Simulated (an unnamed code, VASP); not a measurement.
## Pb in VASP and in the unnamed code

```
Pb
1.0
     1.77163   -3.05648    0.00000
     1.77163    3.05648    0.00000
     0.00000    0.00000    5.87541
Pb
2
Direct
  0.33291 0.66709 0.75000
  0.66709 0.33291 0.25000
```

Alike in both runs: functional PBE; k mesh 18 × 18 × 10; occupations gaussian, width 0.1 eV; no spin polarisation.

The unnamed code relaxed the structure, and its values are those at the end. VASP's run is a single point on that final structure, the one shown.

|  | VASP | unnamed code |
| --- | --- | --- |
| version | VASP 6.6.1 | unnamed code |
| potentials or method | VASP PAW PBE potentials, release 64 (Pb_d) | scalar-relativistic, plane waves, PAW |
| plane-wave cutoff (eV) | 500 | 420 |
| valence electrons in the cell | 28 | 28 |

|  | VASP | unnamed code | unnamed code less VASP |
| --- | --- | --- | --- |
| gap on the k mesh at the Fermi level (eV) | none | none | - |
| pressure (GPa) | 0.0 | 0.0 | +0.03 |

A gap of «none» marks a metal or a gap that the smearing closes.

Spin-orbit coupling is off throughout.
